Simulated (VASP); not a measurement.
Here is a VASP 6.6.1 calculation.

The input INCAR:

```
SYSTEM = Li
PREC = Accurate
ENCUT = 750
EDIFF = 1E-7
ISMEAR = -1
SIGMA = 0.1
LREAL = .FALSE.
LASPH = .TRUE.
NELM = 120
ALGO = Normal
ISIF = 3
LWAVE = .FALSE.
LCHARG = .FALSE.
GGA = RE
IVDW = 12
IBRION = 2
NSW = 80
EDIFFG = -0.02
GGA_COMPAT = .FALSE.
NELMIN = 4
```

File KPOINTS:

```
Automatic mesh
0
G
  11 11 11
  0 0 0
```

File POSCAR:

```
Li
1.0
   -1.7546500000      1.7546500000      1.7546500000
    1.7546500000     -1.7546500000      1.7546500000
    1.7546500000      1.7546500000     -1.7546500000
Li
1
Direct
    0.0000000000      0.0000000000      0.0000000000
```

Potentials or basis: VASP PAW PBE potentials, release 64 (Li_sv).

The run is started by

```sh
$ cat potpaw_PBE.64/Li_sv/POTCAR > POTCAR
$ mpirun -np 1 vasp_std > vasp.out
```

Task: Predict the dispersion energy per atom.

Result: -0.387 eV.

Task: Estimate the relaxed volume.

Result: 17.22 Å³/atom.

Task: Estimate the relaxed cell.

Result: a = 2.818 Å, b = 2.818 Å, c = 2.818 Å, α = 109.47°, β = 109.47°, γ = 109.47°.

Task: Estimate the band gap on the k mesh.

Result: Zero (an odd number of electrons rules out a gap without spin polarisation).

Step by step:
| step | energy change (eV) | largest force (eV/Å) | pressure (GPa) | volume (Å³) |
| --- | --- | --- | --- | --- |
| 1 | 0.0000 | 0.0000 | -2.61 | 21.61 |
| 2 | -0.0162 | 0.0000 | -2.16 | 20.53 |
| 3 | -0.0379 | 0.0000 | -0.79 | 18.26 |
| 4 | -0.0403 | 0.0000 | 0.10 | 17.22 |

Caveat: the volume moved by over 15 % at a fixed basis, so the end points are rough; the PAW data sets were made with another functional, which shifts forces and pressure a little.

Cost: the revPBE+D3(BJ) cell relaxation behind this took 24 s on one MPI rank of Intel Xeon 8481C. The host was shared, so the time is rough.
